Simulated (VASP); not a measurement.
Here is a VASP 6.6.1 calculation.

Contents of INCAR:

```
ALGO = Normal ; EDIFF = 1E-6
ENCUT = 520 ; GGA = PE
ISIF = 2 ; ISMEAR = -1
LASPH = T ; LCHARG = F
LREAL = F ; LWAVE = F
NBANDS = 26 ; NELM = 100
PREC = Accurate ; SIGMA = 0.02
```

The input KPOINTS:

```
k-points
0
Gamma
  12 12 4
```

File POSCAR:

```
C
1.0
    2.5179974807      0.0000000000      0.0000000000
   -1.2589987404      2.1806497850      0.0000000000
    0.0000000000      0.0000000000      8.3044643019
C
8
Direct
    0.0000000000      0.0000000000      0.0007812096
    0.3333333333      0.6666666667      0.2492781312
    0.0000000000      0.0000000000      0.5007812096
    0.6666666667      0.3333333333      0.7492781312
    0.0000000000      0.0000000000      0.1867187904
    0.3333333333      0.6666666667      0.4382218688
    0.0000000000      0.0000000000      0.6867187904
    0.6666666667      0.3333333333      0.9382218688
```

Potentials or basis: VASP PAW PBE potentials, release 64 (C).

Run with:

```sh
$ cat potpaw_PBE.64/C/POTCAR > POTCAR
$ mpirun -np 1 vasp_std > vasp.out
```

**Question.** Predict the pressure.

**Answer.** 0.7 GPa.

**Question.** What does it give for the largest force?

**Answer.** 0.004 eV/Å.

**Question.** What does it give for the band gap on the k mesh?

**Answer.** 4.53 eV (least direct gap 5.29 eV).

Forces in eV/Å, atoms in the order of the input:
```
C    0.000  0.000  0.000
C    0.000  0.000  0.004
C    0.000  0.000  0.000
C    0.000  0.000  0.004
C    0.000  0.000  0.000
C    0.000  0.000 -0.004
C    0.000  0.000  0.000
C    0.000  0.000 -0.004
```

A k mesh can miss the band edges.

The PBE single point behind this (8 atoms in its input) took 46 s (wall time) on one MPI rank of Intel Xeon Platinum 8259CL (Skylake/Cascade Lake). The host was shared, so the time is rough.
